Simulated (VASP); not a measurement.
# MgO (P1) in VASP: vibrations by perturbation theory with PBE

Aim: the vibrations by perturbation theory of MgO with PBE.

All numbers are computed with VASP 6.6.1; they aren't measurements. Logs are shortened: lines on timing, memory, paths and dates and some standing lists are left out, and cuts for length are marked.

## (1) The cell of the first run

The typed cell holds 2 atoms: a = 2.978 Å, b = 2.978 Å, c = 2.978 Å, α = 60.00°, β = 60.00°, γ = 60.00°.

## (2) Vibrations by perturbation theory, PBE

INCAR reads:

```
PREC     = Accurate       # precision mode
ENCUT    = 600            # plane-wave cutoff, eV
EDIFF    = 1E-8           # SCF threshold, eV
ISMEAR   = 0              # smearing method
SIGMA    = 0.01           # smearing width, eV
LREAL    = False          # projectors in reciprocal space
LASPH    = True           # aspherical terms in the spheres
NELM     = 120            # most SCF steps
ALGO     = Normal         # electronic algorithm
ISIF     = 2              # what is computed and relaxed
LWAVE    = False          # write WAVECAR
LCHARG   = True           # write CHGCAR
GGA      = PE             # functional
IBRION   = 8              # ionic algorithm
NSW      = 1              # ionic steps
LEPSILON = True           # dielectric tensor by DFPT
GGA_COMPAT= False
```

KPOINTS reads:

```
regular mesh
0
Gamma
  6 6 6
```

POSCAR reads:

```
MgO
1.0
    0.0000000000      2.1056000000      2.1056000000
    2.1056000000      0.0000000000      2.1056000000
    2.1056000000      2.1056000000      0.0000000000
Mg O
1 1
Direct
    0.0000000000      0.0000000000      0.0000000000
    0.5100000000      0.4950000000      0.5020000000
```

Potentials or basis: VASP PAW PBE potentials, release 64 (Mg, O).

Launch:

```console
cat potpaw_PBE.64/Mg/POTCAR potpaw_PBE.64/O/POTCAR > POTCAR
mpirun -np 1 vasp_std > vasp.out
```

OUTCAR:

```text
PREC = Accurate
   ENCUT = 600
   EDIFF = 1E-8
   ISMEAR = 0
   LREAL = False
   LASPH = True
   NELM = 120
   ISIF = 2
   GGA = PE
   IBRION = 8
   NSW = 1
   LEPSILON = True

 ion  position               nearest neighbor table
   1  0.000  0.000  0.000-   2 2.08   2 2.10   2 2.10   2 2.11   2 2.12   2 2.13
   2  0.510  0.495  0.502-   1 2.08   1 2.10   1 2.10   1 2.11   1 2.12   1 2.13

  LATTYP: Found a face centered cubic cell.
 ALAT       =     4.2112000000

  Lattice vectors:

 A1 = (   0.0000000000,   2.1056000000,   2.1056000000)
 A2 = (   2.1056000000,   0.0000000000,   2.1056000000)
 A3 = (   2.1056000000,   2.1056000000,   0.0000000000)

Analysis of symmetry for initial positions (statically):
=====================================================================
 Subroutine PRICEL returns:
 Original cell was already a primitive cell.

 Routine SETGRP: Setting up the symmetry group for a
 face centered cubic supercell.

 Subroutine GETGRP returns: Found  1 space group operations
 (whereof  1 operations were pure point group operations)
 out of a pool of 48 trial point group operations.

The static configuration has the point symmetry C_1 .

Analysis of symmetry for dynamics (positions and initial velocities):
=====================================================================
 Subroutine PRICEL returns:
 Original cell was already a primitive cell.

 Routine SETGRP: Setting up the symmetry group for a
 face centered cubic supercell.

 Subroutine GETGRP returns: Found  1 space group operations
 (whereof  1 operations were pure point group operations)
 out of a pool of 48 trial point group operations.

The dynamic configuration has the point symmetry C_1 .

 Subroutine INISYM returns: Found  1 space group operations
 (whereof  1 operations are pure point group operations),
 and found     1 'primitive' translations

----------------------------------------------------------------------------------------

                                     Primitive cell

  volume of cell :      18.6706

  direct lattice vectors                    reciprocal lattice vectors
     0.000000000  2.105600000  2.105600000    -0.237462006  0.237462006  0.237462006
     2.105600000  0.000000000  2.105600000     0.237462006 -0.237462006  0.237462006
     2.105600000  2.105600000  0.000000000     0.237462006  0.237462006 -0.237462006

  length of vectors
     2.977768077  2.977768077  2.977768077     0.411296259  0.411296259  0.411296259

  position of ions in fractional coordinates (direct lattice)
     0.000000000  0.000000000  0.000000000
     0.510000000  0.495000000  0.502000000

  ion indices of the primitive-cell ions
   primitive index   ion index
                 1           1
                 2           2

----------------------------------------------------------------------------------------

 KPOINTS: regular mesh

Automatic generation of k-mesh.
 Grid dimensions read from file:
 generate k-points for:    6    6    6

 Generating k-lattice:

  Cartesian coordinates                     Fractional coordinates (reciprocal lattice)
    -0.039577001  0.039577001  0.039577001     0.166666667  0.000000000  0.000000000
[... 412 lines left out ...]
  ---------------------------------------------------
  ---------------------------------------------------
  free energy    TOTEN  =        -0.12251070 eV

  energy without entropy =       -0.12251070

------------------------ aborting loop because EDIFF is reached ----------------------------------------

--------------------------------------- Ionic step        2  -------------------------------------------

------------------------ aborting loop because EDIFF is reached ----------------------------------------

--------------------------------------- Ionic step        3  -------------------------------------------

------------------------ aborting loop because EDIFF is reached ----------------------------------------

 PIEZOELECTRIC TENSOR FIELD DIRECTION 3  (e Angst)
 -----------------------------------------------------------------------------
    -0.00062  0.00002  0.00221           (  0.00027 -0.00000 -0.00012)
     0.00002 -0.00060 -0.00912           ( -0.00000  0.00027  0.00043)
     0.00221 -0.00912 -0.01542           ( -0.00012  0.00043 -0.00214)

 PIEZOELECTRIC TENSOR FIELD DIRECTION 3  (C/m^2)
 -----------------------------------------------------------------------------
    -0.00053  0.00002  0.00190
     0.00002 -0.00052 -0.00783
     0.00190 -0.00783 -0.01323

--------------------------------------- Ionic step        4  -------------------------------------------
[... 17 lines left out ...]
------------------------ aborting loop because EDIFF is reached ----------------------------------------

--------------------------------------- Ionic step        9  -------------------------------------------

 Free energy of the ion-electron system (eV)
  ---------------------------------------------------
  ---------------------------------------------------
  free energy    TOTEN  =        -0.36045918 eV

  energy without entropy =       -0.36045918

------------------------ aborting loop because EDIFF is reached ----------------------------------------

 INTERNAL STRAIN TENSOR  FOR ION    2  DIRECTION 3   (eV/Angst):
 -----------------------------------------------------------------------------
    -0.05753 -0.00713  0.05011
     0.00775 -0.05642 -0.18595
     0.04187 -0.17086  0.83052

 MACROSCOPIC STATIC DIELECTRIC TENSOR (including local field effects in DFT)
 ------------------------------------------------------
           3.153268    -0.000168    -0.000079
          -0.000177     3.152487     0.000264
          -0.000079     0.000264     3.153178
 ------------------------------------------------------

 PIEZOELECTRIC TENSOR (including local field effects)  for field in x, y, z        (e  Angst)
          XX          YY          ZZ          XY          YZ          ZX
  --------------------------------------------------------------------------------
  x     0.00912     0.00027     0.00026    -0.00924     0.00002    -0.00381
  y    -0.00130    -0.03676    -0.00132     0.00238    -0.00384     0.00001
  z    -0.00062    -0.00060    -0.01542     0.00002    -0.00912     0.00221

 PIEZOELECTRIC TENSOR (including local field effects)  for field in x, y, z        (C/m^2)
          XX          YY          ZZ          XY          YZ          ZX
  --------------------------------------------------------------------------------
  x     0.00782     0.00023     0.00022    -0.00793     0.00001    -0.00327
  y    -0.00112    -0.03154    -0.00113     0.00204    -0.00329     0.00001
  z    -0.00053    -0.00052    -0.01323     0.00002    -0.00783     0.00190

 BORN EFFECTIVE CHARGES (including local field effects) (in |e|, cummulative output)
 ---------------------------------------------------------------------------------
 ion    1
    1     1.97178    -0.00008    -0.00003
    2    -0.00007     1.97107     0.00011
    3    -0.00004     0.00012     1.97170
 ion    2
    1    -1.97178     0.00008     0.00003
    2     0.00007    -1.97107    -0.00011
    3     0.00004    -0.00012    -1.97170

 INTERNAL STRAIN TENSOR FOR ION    2 for displacements in x,y,z  (eV/Angst):
          X           Y           Z          XY          YZ          ZX
  --------------------------------------------------------------------------------
  x    -0.49689     0.03658     0.04052    -0.19136    -0.00423    -0.07112
  y    -0.14195     2.01877    -0.13972     0.03337    -0.07521    -0.00281
  z    -0.05753    -0.05642     0.83052     0.00775    -0.17086     0.05011

 SECOND DERIVATIVES (NOT SYMMETRIZED)
 ------------------------------------
               1X          1Y          1Z          2X          2Y          2Z
  1X    -5.540385   -0.007322   -0.003036    5.540385    0.007322    0.003036
  1Y    -0.007316   -5.624876    0.012158    0.007316    5.624876   -0.012158
  1Z    -0.003069    0.012191   -5.550354    0.003069   -0.012191    5.550354
  2X     5.539170    0.010941    0.002503   -5.539170   -0.010941   -0.002503
  2Y     0.010822    5.620831   -0.018111   -0.010822   -5.620831    0.018111
  2Z     0.002680   -0.018240    5.550849   -0.002680    0.018240   -5.550849

 Eigenvectors and eigenvalues of the dynamical matrix
 ----------------------------------------------------

   1 f  =   11.938412 THz    75.011257 2PiTHz  398.222573 cm-1    49.373284 meV
             X         Y         Z           dx          dy          dz
      0.000000  0.000000  0.000000    -0.062739   -0.614329    0.125182
      2.099283  2.130867  2.116128     0.077569    0.756996   -0.154704
[... 21 lines left out ...]
   6 f/i=    0.004765 THz     0.029941 2PiTHz    0.158951 cm-1     0.019707 meV
             X         Y         Z           dx          dy          dz
      0.000000  0.000000  0.000000     0.262354   -0.620403   -0.385883
      2.099283  2.130867  2.116128     0.213035   -0.503787   -0.313336

--------------------------------------------------------------------------------------------------------

 MACROSCOPIC STATIC DIELECTRIC TENSOR IONIC CONTRIBUTION
 ------------------------------------------------------
           6.801974    -0.011528    -0.003720
          -0.011528     6.696679     0.019117
          -0.003720     0.019117     6.788168
 ------------------------------------------------------

 ELASTIC MODULI CONTR FROM IONIC RELAXATION (kBar)
 Direction    XX          YY          ZZ          XY          YZ          ZX
 --------------------------------------------------------------------------------
 XX          -4.1176      4.4376      0.7585     -1.3285     -0.3383     -0.5062
 YY           4.4376    -61.4923      4.8272     -1.0778      2.1553      0.1200
 ZZ           0.7585      4.8272    -11.0078      0.1195      2.0680     -0.5750
 XY          -1.3285     -1.0778      0.1195     -0.5533      0.0496     -0.2080
 YZ          -0.3383      2.1553      2.0680      0.0496     -0.5471      0.1224
 ZX          -0.5062      0.1200     -0.5750     -0.2080      0.1224     -0.1144
 --------------------------------------------------------------------------------

 PIEZOELECTRIC TENSOR IONIC CONTR  for field in x, y, z        (C/m^2)
          XX          YY          ZZ          XY          YZ          ZX
  --------------------------------------------------------------------------------
  x     0.15061    -0.00932    -0.01070     0.05654     0.00070     0.02189
  y     0.04156    -0.60350     0.04058    -0.01158     0.02262     0.00041
  z     0.01845     0.01522    -0.25361    -0.00147     0.05269    -0.01448
```

It took 6.4 min on 1 thread of Intel Xeon 8481C, shared host; peak memory 0.2 GiB.

Results:

```
Electronic dielectric tensor (diagonal)                 : 3.15
Born charges (mean of the diagonal)                     : Mg +1.97; O -1.97 e
Highest phonon frequency at Γ, LO-TO splitting left out : 398 cm⁻¹
```

Phonon frequencies in cm⁻¹ (negative: imaginary):
```tsv
q point	frequencies
(0.000, 0.000, 0.000)	0 0 0 395 395 398
```

Electronic dielectric tensor:
```
3.15 0.00 0.00
0.00 3.15 0.00
0.00 0.00 3.15
```

Born effective charge tensors (e):
atom 1, Mg
```
1.97 0.00 0.00
0.00 1.97 0.00
0.00 0.00 1.97
```
atom 2, O
```
-1.97  0.00  0.00
 0.00 -1.97  0.00
 0.00  0.00 -1.97
```

Caveat: the k points lie up to 0.43 Å⁻¹ apart; the cell stands under pressure or tension, which shifts response properties.
